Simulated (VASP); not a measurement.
**S: single point with LDA**

S:

```
CELL_PARAMETERS angstrom
-1.48460 1.48460 1.48460
1.48460 -1.48460 1.48460
1.48460 1.48460 -1.48460
ATOMIC_POSITIONS crystal
S 0.00000 0.00000 0.00000
```

This isn't the form of S at room conditions, which is orthorhombic, of S8 rings.

```json
{"Program": "VASP 6.6.1", "Task": "single point", "Functional": "LDA", "Potentials or basis": "VASP PAW LDA potentials, release 64 (S)", "Cutoff": "500 eV", "k mesh": "17 × 17 × 17", "Occupations": "fermi-dirac, width 0.05 eV", "Spin": "no spin polarisation"}
```

The pressure is 14.8 GPa and the band gap on the k mesh is zero (bands 3 and 4 overlap by 9.23 eV).

Levels at points of the mesh, in eV from the Fermi level:
```
           k point  band 1  band 2  band 3  band 4  band 5  band 6
(0.00, 0.00, 0.00)  -18.96    4.17    4.17    4.17   12.38   12.38
```

It took 24 s on 1 thread of Intel Xeon 8481C (shared host), peak memory 0.12 GiB.

Caveat: the cell stands under pressure.
